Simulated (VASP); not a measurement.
# HfO2 (Fm-3m) in VASP: relaxation of cell and atoms with PBE

Aim: the relaxation of cell and atoms of HfO2 with PBE.

Everything below comes from runs of VASP 6.6.1. Logs are shortened: lines on timing, memory, paths and dates and some standing lists are left out, and cuts for length are marked.

**1. The cell of the first run**

The structure is cubic, space group Fm-3m (No. 225). The conventional cell has a = 5.097 Å, b = 5.097 Å, c = 5.097 Å, α = 90.00°, β = 90.00°, γ = 90.00°. Hf (site symmetry m-3m) has 8 O at 2.21 Å within 2.9 Å. Within 2.9 Å of O (site symmetry -43m) lie 4 Hf at 2.21 Å and 6 O at 2.55 Å.

**2. Relaxation of cell and atoms, PBE**

Contents of INCAR:

```
SYSTEM = HfO2
  ALGO = Normal
  EDIFF = 1E-7
  EDIFFG = -0.002
  ENCUT = 600
  GGA = PE
  GGA_COMPAT = .FALSE.
  IBRION = 2
  ISIF = 3
  ISMEAR = 0
  LASPH = .TRUE.
  LCHARG = .FALSE.
  LREAL = .FALSE.
  LWAVE = .FALSE.
  NELM = 120
  NELMIN = 4
  NSW = 100
  PREC = Accurate
  SIGMA = 0.02
```

Contents of KPOINTS:

```
k-points
0
G
  8 8 8
  0 0 0
```

Contents of POSCAR:

```
HfO2
1.0
    0.0000000000      2.5482641124      2.5482641124
    2.5482641124      0.0000000000      2.5482641124
    2.5482641124      2.5482641124      0.0000000000
Hf O
1 2
Direct
    0.0000000000      0.0000000000      0.0000000000
    0.2500000000      0.2500000000      0.2500000000
    0.7500000000      0.7500000000      0.7500000000
```

Potentials or basis: VASP PAW PBE potentials, release 64 (Hf_pv, O).

Launch:

```bash
cat potpaw_PBE.64/Hf_pv/POTCAR potpaw_PBE.64/O/POTCAR > POTCAR
mpirun -np 1 vasp_std > vasp.out
```

OUTCAR:

```text
SYSTEM = HfO2
   EDIFF = 1E-7
   EDIFFG = -0.002
   ENCUT = 600
   GGA = PE
   IBRION = 2
   ISIF = 3
   ISMEAR = 0
   LASPH = .TRUE.
   LREAL = .FALSE.
   NELM = 120
   NELMIN = 4
   NSW = 100
   PREC = Accurate

 ion  position               nearest neighbor table
   1  0.000  0.000  0.000-   3 2.21   3 2.21   3 2.21   2 2.21   3 2.21   2 2.21   2 2.21   2 2.21

   2  0.250  0.250  0.250-   1 2.21   1 2.21   1 2.21   1 2.21
   3  0.750  0.750  0.750-   1 2.21   1 2.21   1 2.21   1 2.21

  LATTYP: Found a face centered cubic cell.
 ALAT       =     5.0965282248

  Lattice vectors:

 A1 = (   0.0000000000,   2.5482641124,   2.5482641124)
 A2 = (   2.5482641124,   0.0000000000,   2.5482641124)
 A3 = (   2.5482641124,   2.5482641124,   0.0000000000)

Analysis of symmetry for initial positions (statically):
=====================================================================
 Subroutine PRICEL returns:
 Original cell was already a primitive cell.

 Routine SETGRP: Setting up the symmetry group for a
 face centered cubic supercell.

 Subroutine GETGRP returns: Found 48 space group operations
 (whereof 48 operations were pure point group operations)
 out of a pool of 48 trial point group operations.

The static configuration has the point symmetry O_h .

Analysis of symmetry for dynamics (positions and initial velocities):
=====================================================================
 Subroutine PRICEL returns:
 Original cell was already a primitive cell.

 Routine SETGRP: Setting up the symmetry group for a
 face centered cubic supercell.

 Subroutine GETGRP returns: Found 48 space group operations
 (whereof 48 operations were pure point group operations)
 out of a pool of 48 trial point group operations.

The dynamic configuration has the point symmetry O_h .

 Subroutine INISYM returns: Found 48 space group operations
 (whereof 48 operations are pure point group operations),
 and found     1 'primitive' translations

----------------------------------------------------------------------------------------

                                     Primitive cell

  volume of cell :      33.0951

  direct lattice vectors                    reciprocal lattice vectors
     0.000000000  2.548264112  2.548264112    -0.196212001  0.196212001  0.196212001
     2.548264112  0.000000000  2.548264112     0.196212001 -0.196212001  0.196212001
     2.548264112  2.548264112  0.000000000     0.196212001  0.196212001 -0.196212001

  length of vectors
     3.603789668  3.603789668  3.603789668     0.339849154  0.339849154  0.339849154
[... 107 lines left out ...]
   LORBIT       =      0    0 simple, 1 ext, 2 COOP (PROOUT), +10 PAW based schemes
   GGA     = PE    functional components
   LHFCALC =     F    Hartree Fock is set to
   AEXX    =    0.0000 exact exchange contribution
   IVDW    =     0    specifies the selected vdW correction
   LEPSILON=     F    determine dielectric tensor
   LRPA    =     F    only Hartree local field effects (RPA)
 conjugate gradient relaxation of ions
 non-spin polarized calculation
 Gauss-broadening in eV      SIGMA  =   0.02
  energy-cutoff  :      600.00
  volume of cell :       33.10
 maximum number of plane-waves:      1124
 NGX is ok and might be reduce to    30
   NGX = 15   NGY = 15   NGZ = 15

--------------------------------------- Ionic step        1  -------------------------------------------

 number of electron      21.9999994 magnetization

 Free energy of the ion-electron system (eV)
  ---------------------------------------------------
  ext. energy  EPLUGINS =         0.00000000
  ---------------------------------------------------
  free energy    TOTEN  =       -30.24908447 eV

  energy without entropy =      -30.24908447  energy(sigma->0) =      -30.24908447

------------------------ aborting loop because EDIFF is reached ----------------------------------------

  FORCE on cell =-STRESS in cart. coord.  units (eV):
  Direction    XX          YY          ZZ          XY          YZ          ZX
  --------------------------------------------------------------------------------------
  -------------------------------------------------------------------------------------
  Total       -0.7693031     -0.7693031     -0.7693031     -0.0000000      0.0000000      0.0000000
  in kB      -37.2430069    -37.2430069    -37.2430069     -0.0000000      0.0000000      0.0000000
  external PRESSURE =     -37.2430069 kB  Pullay stress =       0.0000000 kB
[... 61 lines left out ...]
--------------------------------------- Ionic step        3  -------------------------------------------

 number of electron      21.9999997 magnetization

 Free energy of the ion-electron system (eV)
  ---------------------------------------------------
  ext. energy  EPLUGINS =         0.00000000
  ---------------------------------------------------
  free energy    TOTEN  =       -30.25500887 eV

  energy without entropy =      -30.25500887  energy(sigma->0) =      -30.25500887

 E-fermi :   4.4113     XC(G=0): -11.8358

 val. band max:        4.2731983509   @ k =   0.5000   0.5000   0.0000
 cond. band min:       8.0752236275   @ k =   0.5000   0.5000   0.0000
 fundamental gap:      3.8020252766
 Fermi energy:         4.4113087617

 k-point     1 :       0.0000    0.0000    0.0000
  band No.  band energies     occupation
      1     -25.4146      2.00000
      2     -25.4146      2.00000
      3     -25.4146      2.00000
      4     -14.4550      2.00000
      5     -11.4254      2.00000
      6      -1.0660      2.00000
      7      -1.0660      2.00000
      8      -1.0660      2.00000
      9       3.6669      2.00000
     10       3.6669      2.00000
     11       3.6669      2.00000
     12       8.1548      0.00000
     13       8.1548      0.00000
     14      10.1084      0.00000
[... 401 lines left out ...]
      2     -25.5880      2.00000
      3     -25.4918      2.00000
      4     -12.8657      2.00000
      5     -12.3154      2.00000
      6      -0.5505      2.00000
      7      -0.2018      2.00000
      8       0.7598      2.00000
      9       2.0543      2.00000
     10       2.9215      2.00000
     11       3.0244      2.00000
     12       8.8772      0.00000
     13       9.2794      0.00000
     14      11.2690      0.00000
     15      12.3628      0.00000

 [... further k-points ...]

------------------------ aborting loop because EDIFF is reached ----------------------------------------

  FORCE on cell =-STRESS in cart. coord.  units (eV):
  Direction    XX          YY          ZZ          XY          YZ          ZX
  --------------------------------------------------------------------------------------
  -------------------------------------------------------------------------------------
  Total       -0.0034804     -0.0034804     -0.0034804      0.0000000     -0.0000000      0.0000000
  in kB       -0.1710730     -0.1710730     -0.1710730      0.0000000     -0.0000000      0.0000000
  external PRESSURE =      -0.1710730 kB  Pullay stress =       0.0000000 kB
[... 18 lines left out ...]
  FREE ENERGIE OF THE ION-ELECTRON SYSTEM (eV)
  ---------------------------------------------------
  free  energy   TOTEN  =       -30.2550088746 eV

  energy  without entropy=      -30.2550088746  energy(sigma->0) =      -30.25500887

 reached required accuracy - stopping structural energy minimisation
```

Wall time 76 s (1 thread of Intel Xeon (Emerald Rapids), shared host); peak memory 0.18 GiB.

Results:

* Free energy: -30.2550 eV
* Relaxed volume: 10.87 Å³/atom
* Relaxed cell: a = 3.586 Å, b = 3.586 Å, c = 3.586 Å, α = 60.00°, β = 60.00°, γ = 60.00°
* Space group after relaxing (to 0.1 Å): Fm-3m (No. 225)
* Energy gained by relaxing: 2.0 meV/atom
* Ionic steps: 3
* Pressure after relaxing: 0.0 GPa
* Band gap on the k mesh: 3.80 eV

The path:
```
step  energy change (eV)  largest force (eV/Å)  pressure (GPa)  volume (Å³)
   1              0.0000                0.0000           -3.72        33.10
   2              0.0067                0.0000            5.83        31.88
   3             -0.0059                0.0000           -0.02        32.60
```

Final structure:
```cif
data_structure
_symmetry_space_group_name_H-M 'P 1'
_symmetry_Int_Tables_number 1
_cell_length_a 3.5856
_cell_length_b 3.5856
_cell_length_c 3.5856
_cell_angle_alpha 60.000
_cell_angle_beta 60.000
_cell_angle_gamma 60.000
_cell_volume 32.60
loop_
_atom_site_label
_atom_site_type_symbol
_atom_site_fract_x
_atom_site_fract_y
_atom_site_fract_z
_atom_site_occupancy
Hf1 Hf 0.00000 0.00000 0.00000 1
O1 O 0.25000 0.25000 0.25000 1
O2 O 0.75000 0.75000 0.75000 1
```

Levels at points of the mesh, in eV from the valence-band top:
```csv
k point,band 9,band 10,band 11,band 12,band 13,band 14
"(0.00, 0.00, 0.00)",-0.61,-0.61,-0.61,3.88,3.88,5.84
"(0.50, 0.00, 0.00)",-2.73,-1.83,-1.83,4.61,4.61,6.98
"(0.50, 0.50, 0.00)",-1.53,-1.53,0.00,3.80,5.50,6.63
```

Caveat: spin-orbit coupling is left out, which moves the levels of the heavy elements. A k mesh can miss the band edges.
